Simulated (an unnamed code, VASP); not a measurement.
One calculation of ZrN, two programs

```
CELL_PARAMETERS angstrom
3.21888 0.00000 0.00000
0.00000 4.55218 0.00000
0.00000 0.00000 24.65664
ATOMIC_POSITIONS crystal
Zr 0.50000 0.50000 0.30992
Zr 0.00000 0.00000 0.36676
Zr 0.50000 0.50000 0.43380
Zr 0.00000 0.00000 0.50000
Zr 0.50000 0.50000 0.56620
Zr 0.00000 0.00000 0.63324
Zr 0.50000 0.50000 0.69008
N 0.50000 0.00000 0.30773
N 0.00000 0.50000 0.36784
N 0.50000 0.00000 0.43571
N 0.00000 0.50000 0.50000
N 0.50000 0.00000 0.56429
N 0.00000 0.50000 0.63216
N 0.50000 0.00000 0.69227
```

Alike in both runs: functional PBEsol; k mesh 11 × 8 × 1; occupations gaussian, width 0.1 eV; no spin polarisation.

The unnamed code relaxed the structure, and its values are those at the end. VASP's run is a single point on that final structure, the one shown.

```csv
,VASP,unnamed code
version,VASP 6.6.1,unnamed code
potentials or method,"VASP PAW PBE potentials, release 64 (Zr_sv, N)","scalar-relativistic, plane waves, PAW"
plane-wave cutoff (eV),520,420
valence electrons in the cell,119,119
```

```tsv
	VASP	unnamed code	unnamed code less VASP
gap on the k mesh at the Fermi level (eV)	none	none	-
rms of the force components (eV/Å)	0.010	0.001	-0.0088
```

VASP's potentials were made for PBE, not for PBEsol. A gap of «none» marks a metal or a gap that the smearing closes. The unnamed code's warnings: vacuum density over bound.
